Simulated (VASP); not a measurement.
A run of VASP 6.6.1:

Contents of INCAR:

```
PREC = Accurate
ENCUT = 400
EDIFF = 1E-6
ISMEAR = 0
SIGMA = 0.1
LREAL = False
LASPH = True
NELM = 120
ALGO = Normal
ISIF = 2
LWAVE = False
LCHARG = False
GGA = PE
NBANDS = 17
GGA_COMPAT = False
```

Contents of KPOINTS:

```
Automatic mesh
0
Gamma
  6 6 6
```

File POSCAR:

```
Ba
1.0
    0.0000000000     -4.1620137600      0.0000000000
    4.1620137600      0.0000000000      0.0000000000
   -2.0810068800      2.0810068800      6.8057377500
Ba
2
Direct
    0.6365973600      0.6365973600      0.2731947200
    0.3613455600      0.3613455600      0.7226911200
```

Potentials or basis: VASP PAW PBE potentials, release 64 (Ba_sv).

Launch:

```sh
$ cat potpaw_PBE.64/Ba_sv/POTCAR > POTCAR
$ mpirun -np 1 vasp_std > vasp.out
```

Hardware: 1 thread of AMD EPYC 7R43 64-Core Processor (Zen 3), on a shared host.

Q: How long does it take, and how much memory?

A: Wall time 22 s on 1 thread of AMD EPYC 7R43 64-Core Processor (Zen 3), with other jobs on the host, peak memory 0.16 GiB. Counts: scf iterations 11, k points 30.
